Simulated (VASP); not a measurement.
Wanted: the native input for a VASP 6.6.1 run.

| Property | Result |
| --- | --- |
| Task | single point |
| Functional | PBEsol |
| Dispersion | D3(BJ) |
| Potentials or basis | VASP PAW PBE potentials, release 64 (Pt, Se) |
| Cutoff | 500 eV |
| k mesh | 12 × 12 × 8 |
| Occupations | gaussian, width 0.15 eV |
| Spin | no spin polarisation |
| Dipole correction | no |
| Further INCAR settings | ALGO = Normal; EDIFF = 1e-06; NBANDS = 18 |

The structure of PtSe2 lies in POSCAR:

```
PtSe2
1.0
    3.7388646046      0.0000000000      0.0000000000
   -1.8694323023      3.2379517289      0.0000000000
    0.0000000000      0.0000000000      4.6296715343
Pt Se
1 2
Direct
    0.0000000000      0.0000000000      0.0000000000
    0.3333333333      0.6666666667      0.2937509639
    0.6666666667      0.3333333333      0.7062490361
```

This cell differs from its parent crystal: atoms shifted along a free coordinate, c/a of the conventional cell at fixed volume 1.2383.

One way to write it, as run:

INCAR

```
PREC = Accurate ; ENCUT = 500
EDIFF = 1E-6 ; ISMEAR = 0
SIGMA = 0.15 ; LREAL = F
LASPH = T ; NELM = 120
ALGO = Normal ; ISIF = 2
LWAVE = F ; LCHARG = F
GGA = PS ; IVDW = 12
NBANDS = 18 ; GGA_COMPAT = F
```

KPOINTS

```
Automatic mesh
0
Gamma
  12 12 8
```

Potentials or basis: VASP PAW PBE potentials, release 64 (Pt, Se).

Launch:

```console
$ cat potpaw_PBE.64/Pt/POTCAR potpaw_PBE.64/Se/POTCAR > POTCAR
$ mpirun -np 1 vasp_std > vasp.out
```

Results of the run:

- Pressure: -4.7 GPa
- Largest force: 1.221 eV/Å
- Band gap on the k mesh: zero (bands 11 and 12 overlap by 0.52 eV)
- Dispersion energy per atom: -0.464 eV

Caveat: the cell stands under tension; the PAW data sets were made with another functional, which shifts forces and pressure a little; spin-orbit coupling is left out, which moves the levels of the heavy elements.

Run time: 120 s on 1 thread of Intel Xeon 8481C, on a shared host, peak memory 0.28 GiB.
